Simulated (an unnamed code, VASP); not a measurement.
Al4FeCo3 in VASP and in the unnamed code

File INCAR:

```
  ALGO = Normal
  EDIFF = 1E-7
  ENCUT = 520
  GGA = PE
  ISIF = 2
  ISMEAR = 0
  LASPH = True
  LCHARG = True
  LELF = True
  LREAL = False
  LVHAR = True
  LWAVE = False
  NBANDS = 34
  NELM = 60
  PREC = Accurate
  SIGMA = 0.1
```

The input KPOINTS:

```
k-points
0
Gamma
  4 4 4
```

Contents of POSCAR:

```
Al4FeCo3
1.0
   -2.8541907000      2.8541907000      2.8541907000
    2.8541907000     -2.8541907000      2.8541907000
    2.8541907000      2.8541907000     -2.8541907000
Al Fe Co
4 1 3
Direct
    0.0000000000      0.5000000000      0.0000000000
    0.5000000000      0.5000000000      0.5000000000
    0.0000000000      0.0000000000      0.5000000000
    0.5000000000      0.0000000000      0.0000000000
    0.0000000000      0.0000000000      0.0000000000
    0.5000000000      0.0000000000      0.5000000000
    0.5000000000      0.5000000000      0.0000000000
    0.0000000000      0.5000000000      0.5000000000
```

Input for the unnamed code:

```yaml
crystal:
  lattice:
    - [-2.8541907, 2.8541907, 2.8541907]
    - [2.8541907, -2.8541907, 2.8541907]
    - [2.8541907, 2.8541907, -2.8541907]
  atoms:
    - { symbol: Al, position: [0.0, 0.5, 0.0] }
    - { symbol: Al, position: [0.5, 0.5, 0.5] }
    - { symbol: Al, position: [0.0, 0.0, 0.5] }
    - { symbol: Al, position: [0.5, 0.0, 0.0] }
    - { symbol: Fe, position: [0.0, 0.0, 0.0] }
    - { symbol: Co, position: [0.5, 0.0, 0.5] }
    - { symbol: Co, position: [0.5, 0.5, 0.0] }
    - { symbol: Co, position: [0.0, 0.5, 0.5] }
basis:
  ecutwfc: 420
kpoints:
  mp_grid: { grid: [4, 4, 4] }
hamiltonian:
  xc: pbe
scf:
  occupations: { method: gaussian, width: 0.1 }
  lower_state_search: "off"
output:
  forces: true
  stress: true
  eigenvalues: true
```

Alike in both runs: task single point; functional PBE; k mesh 4 × 4 × 4; occupations gaussian, width 0.1 eV; no spin polarisation.

|  | VASP | unnamed code |
| --- | --- | --- |
| version | VASP 6.6.1 | unnamed code |
| potentials or method | VASP PAW PBE potentials, release 64 (Al, Fe, Co) | scalar-relativistic, plane waves, PAW |
| plane-wave cutoff (eV) | 520 | 420 |
| valence electrons in the cell | 47 | 79 |

```tsv
	VASP	unnamed code	unnamed code less VASP
gap on the k mesh at the Fermi level (eV)	none	none	-
pressure (GPa)	-0.2	-0.1	+0.06
```

A gap of «none» marks a metal or a gap that the smearing closes. VASP's potentials hold 47 valence electrons a cell and the unnamed code's 79, so a difference there can come from the potentials and not from the codes.

The k mesh is coarse, so the values compare programs but aren't converged.

How long it took:

- unnamed code: 0.66 s of wall time on 4 threads of an Intel Xeon 6975P-C (Granite Rapids), started by `dft run input.yaml --threads 4 --pin off --max-ram 8192MiB --backend cpu --events-out ev --progress --plain --runs-dir out`.

Each run was timed once on a shared host, so it is rough. A time includes anything else that the run computed. The unnamed code was a development build. These times show the scale of the cost.
